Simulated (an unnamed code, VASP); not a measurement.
SnSe2: VASP beside the unnamed code

Contents of INCAR:

```
  ALGO = Normal
  EDIFF = 1E-6
  ENCUT = 500
  GGA = PE
  GGA_COMPAT = F
  ISIF = 2
  ISMEAR = 0
  IVDW = 12
  LASPH = T
  LCHARG = F
  LREAL = F
  LWAVE = F
  NBANDS = 35
  NELM = 120
  PREC = Accurate
  SIGMA = 0.03
```

The input KPOINTS:

```
k-points
0
Gamma
  8 8 8
```

File POSCAR:

```
SnSe2
1.0
   -3.8390485965      0.0000000000      0.0000000000
    0.0000000001      6.6494272218      0.0000000000
    1.9195242982     -3.3247136109     -6.0116310912
Sn Se
2 4
Direct
    0.0000000000      0.0000000000      0.0000000000
    0.5000000000      0.5000000000      0.0000000000
    0.8674235016      0.2007568349      0.7348470031
    0.3674235015      0.7007568349      0.7348470031
    0.1325764984      0.7992431651      0.2651529969
    0.6325764984      0.2992431651      0.2651529969
```

Input for the unnamed code:

```yaml
crystal:
  lattice:
    - [-3.8390485965, 0.0, 0.0]
    - [1.0e-10, 6.6494272218, 0.0]
    - [1.9195242982, -3.3247136109, -6.0116310912]
  atoms:
    - { symbol: Sn, position: [0.0, 0.0, 0.0] }
    - { symbol: Sn, position: [0.5, 0.5, 0.0] }
    - { symbol: Se, position: [0.8674235016, 0.2007568349, 0.7348470031] }
    - { symbol: Se, position: [0.3674235015, 0.7007568349, 0.7348470031] }
    - { symbol: Se, position: [0.1325764984, 0.7992431651, 0.2651529969] }
    - { symbol: Se, position: [0.6325764984, 0.2992431651, 0.2651529969] }
basis:
  ecutwfc: 420
kpoints:
  mp_grid: { grid: [8, 8, 8] }
hamiltonian:
  xc: pbe
  dispersion: d3bj
scf:
  occupations: { method: gaussian, width: 0.03 }
output:
  forces: true
  stress: true
  eigenvalues: true
  write_density: true
  write_potential: true
  elf: true
  volumetric_format: npy
```

Alike in both runs: task single point; functional PBE; dispersion D3(BJ); k mesh 8 × 8 × 8; occupations gaussian, width 0.03 eV; no spin polarisation.

|  | VASP | unnamed code |
| --- | --- | --- |
| version | VASP 6.6.1 | unnamed code |
| potentials or method | VASP PAW PBE potentials, release 64 (Sn_d, Se) | scalar-relativistic, plane waves, PAW |
| plane-wave cutoff (eV) | 500 | 420 |
| valence electrons in the cell | 52 | 92 |

```tsv
	VASP	unnamed code	unnamed code less VASP
gap on the k mesh at the Fermi level (eV)	0.38	0.39	+0.005
least direct gap on the mesh (eV)	0.69	0.70	+0.005
pressure (GPa)	0.1	0.0	-0.07
rms of the force components (eV/Å)	0.006	0.001	-0.0053
```

Atom by atom the forces differ by 0.006 eV/Å (rms over components). VASP's potentials hold 52 valence electrons a cell and the unnamed code's 92, so a difference there can come from the potentials and not from the codes.

Cost of the runs:

- unnamed code: 92 s of wall time on 1 thread of an Intel Xeon Platinum 8259CL (Skylake/Cascade Lake), started by `dft run input.yaml --threads 1 --pin off --max-ram 2560MiB --backend cpu --events-out ev --progress --plain --runs-dir out`.

Each time is that of a single run on a host shared with other jobs, which can slow it. A time includes anything else that the run computed. The unnamed code was a development build. These times show the scale of the cost.
